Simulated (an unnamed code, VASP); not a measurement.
## MgO2 in VASP and in the unnamed code

```
Mg O
1.0
     1.56464    0.90335    3.31928
    -1.56464    0.90335    3.31928
     0.00000   -1.80669    3.31928
Mg O
1 2
Direct
  0.00000 0.00000 0.00000
  0.42879 0.42879 0.42879
  0.57121 0.57121 0.57121
```

Change from the starting cell: strain -0.025 along x and y, -0.050 along z, atoms carried along.

Alike in both runs: task single point; functional PBEsol; k mesh 12 × 12 × 12; occupations gaussian, width 0.05 eV; no spin polarisation.

|  | VASP | unnamed code |
| --- | --- | --- |
| version | VASP 6.6.1 | unnamed code |
| potentials or method | VASP PAW PBE potentials, release 64 (Mg_sv, O) | scalar-relativistic, plane waves, PAW |
| plane-wave cutoff (eV) | 840 | 420 |
| valence electrons in the cell | 22 | 22 |

|  | VASP | unnamed code | unnamed code less VASP |
| --- | --- | --- | --- |
| gap on the k mesh at the Fermi level (eV) | 3.26 | 3.29 | +0.027 |
| least direct gap on the mesh (eV) | 3.29 | 3.32 | +0.034 |
| pressure (GPa) | 13.0 | 12.4 | -0.61 |
| traceless stress, the component that is largest in VASP (GPa) | 13.88 | 12.76 | -1.120 |
| rms of the force components (eV/Å) | 0.561 | 0.475 | -0.0854 |

VASP's potentials were made for PBE, not for PBEsol. Atom by atom the forces differ by 0.085 eV/Å (rms over components).

Run times:

|  | VASP | unnamed code |
| --- | --- | --- |
| wall time | not given | 4.3 s |
| run on | 1 core | 1 thread |
| processor | Intel Xeon Platinum 8259CL (Skylake/Cascade Lake) | Intel Xeon Platinum 8259CL (Skylake/Cascade Lake) |
| launch command | `mpirun -np 1 vasp_std > vasp.out` | `dft run input.yaml --threads 1 --pin off --max-ram 2560MiB --backend cpu --events-out ev --progress --plain --runs-dir out` |

Each time is that of a single run on a shared host, so it is rough. A run may also have computed things that aren't shown. The unnamed code was a development build. These times show the scale of the cost.
